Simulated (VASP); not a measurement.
**CdSe: relaxation of cell and atoms with PBE+D3(BJ)**

Crystal: CdSe.

```xyz
4
Lattice="4.3000 0.0000 0.0000 -2.1500 3.7239 0.0000 0.0000 0.0000 7.0200" Properties=species:S:1:pos:R:3 pbc="T T T"
Cd    0.0000    2.4826    0.0000
Cd    2.1500    1.2413    3.5100
Se    0.0000    2.4826    2.7027
Se    2.1500    1.2413    6.2127
```

```json
{"Program": "VASP 6.6.1", "Task": "relaxation of cell and atoms", "Functional": "PBE", "Dispersion": "D3(BJ)", "Potentials or basis": "VASP PAW PBE potentials, release 64 (Cd, Se)", "Cutoff": "500 eV", "k mesh": "5 × 5 × 3", "Occupations": "gaussian, width 0.01 eV", "Spin": "no spin polarisation", "Dipole correction": "no", "Further INCAR settings": "ALGO = Normal; EDIFF = 1e-07; IBRION = 2; EDIFFG = -0.05; NSW = 80; ISIF = 3"}
```

The relaxed volume is 28.74 Å³/atom. The relaxed cell is a = 4.355 Å, b = 4.355 Å, c = 7.001 Å, α = 90.00°, β = 90.00°, γ = 120.00°. The space group after relaxing (to 0.1 Å) is P6_3mc (No. 186), the energy gained by relaxing is 6.9 meV/atom and the ionic steps are 4. The pressure after relaxing is 0.0 GPa. The largest force after relaxing is 0.046 eV/Å and the band gap on the k mesh is 0.63 eV. The dispersion energy per atom is -0.311 eV.

Forces on the atoms (eV/Å):
```
Cd   0.000  0.000  0.046
Cd   0.000  0.000  0.046
Se   0.000  0.000 -0.046
Se   0.000  0.000 -0.046
```

Stress tensor (GPa, compression positive):
```
-0.11  0.00  0.00
 0.00 -0.11  0.00
 0.00  0.00  0.21
```

The path:
```csv
step,energy change (eV),largest force (eV/Å),pressure (GPa),volume (Å³)
1,0.0000,0.2967,1.29,112.41
2,-0.0248,0.0440,-0.50,116.13
3,-0.0260,0.0888,-0.21,115.45
4,-0.0275,0.0460,0.00,114.97
```

Final structure:
```yaml
crystal:
  lattice:
    - [4.35461, 0.00000, 0.00000]
    - [-2.17731, 3.77120, 0.00000]
    - [0.00000, 0.00000, 7.00104]
  atoms:
    - { symbol: Cd, position: [0.33333, 0.66667, 0.00232] }
    - { symbol: Cd, position: [0.66667, 0.33333, 0.50232] }
    - { symbol: Se, position: [0.33333, 0.66667, 0.38268] }
    - { symbol: Se, position: [0.66667, 0.33333, 0.88268] }
```

Levels at points of the mesh, in eV from the valence-band top:
```
           k point  band 14  band 15  band 16  band 17  band 18  band 19  band 20  band 21  band 22
(0.00, 0.00, 0.00)    -0.76    -0.76    -0.02    -0.02     0.00     0.63     2.06     5.80     5.80
```

Run time: 88 s on 1 thread of Intel Xeon 8481C, with other jobs on the host, peak memory 0.24 GiB.

Caveat: semilocal functionals underestimate gaps, and a narrow one can read as zero; the relaxation stopped at a loose force limit of 0.05 eV/Å, so its end isn't a converged minimum. Zero-point motion and thermal expansion aren't in these numbers.
